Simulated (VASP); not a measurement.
Runs of VASP 6.6.1 on TiHg. The structure is that of space group P4/mmm (No. 123), or close to it. The cells are those of the table. 

```csv
cell,gap on the mesh (eV),pressure (GPa)
"a = 3.009, b = 3.009, c = 4.041 Å, 2 atoms",none,1.1
"a = 2.984, b = 2.984, c = 4.007 Å, 2 atoms",none,4.5
"a = 2.905, b = 2.905, c = 3.902 Å, 2 atoms",none,18.0
"a = 3.082, b = 3.082, c = 4.140 Å, 2 atoms",none,-6.5
"a = 3.058, b = 3.058, c = 4.107 Å, 2 atoms",none,-4.3
"a = 2.932, b = 2.932, c = 3.937 Å, 2 atoms",none,(a)
"a = 3.106, b = 3.106, c = 4.171 Å, 2 atoms",none,-8.3
"a = 2.958, b = 2.958, c = 3.972 Å, 2 atoms",none,(b)
"a = 3.034, b = 3.034, c = 4.074 Å, 2 atoms",none,-1.8
```

Alike in all rows: task single point; level r2SCAN; potentials or basis VASP PAW PBE potentials, release 64 (Ti_sv, Hg); no spin polarisation; k mesh 10 × 10 × 7; cutoff (eV) 520; smearing fermi-dirac 0.1 eV.

Problem. Estimate the missing entries.

Solution. (a) 12.8; (b) 8.3.

Caveats: the PAW data sets were made with another functional, which shifts forces and pressure a little; spin-orbit coupling is left out, which moves the levels of the heavy elements; the cell stands under pressure (at least some runs); the cell stands under tension (at least some runs).

A k mesh can miss the band edges, and the runs leave out spin-orbit coupling on Hg.

A gap of «none» marks levels without a gap at the run's occupations.

Cost: 9 timed runs behind this (r2SCAN single point; inputs of 2 atoms) needed 53 to 62 s of wall time each (median 58 s), on one MPI rank of Intel Xeon 6975P-C (Granite Rapids). Launch command: `mpirun -np 1 vasp_std > vasp.out`. The hosts were shared, so the times are rough.
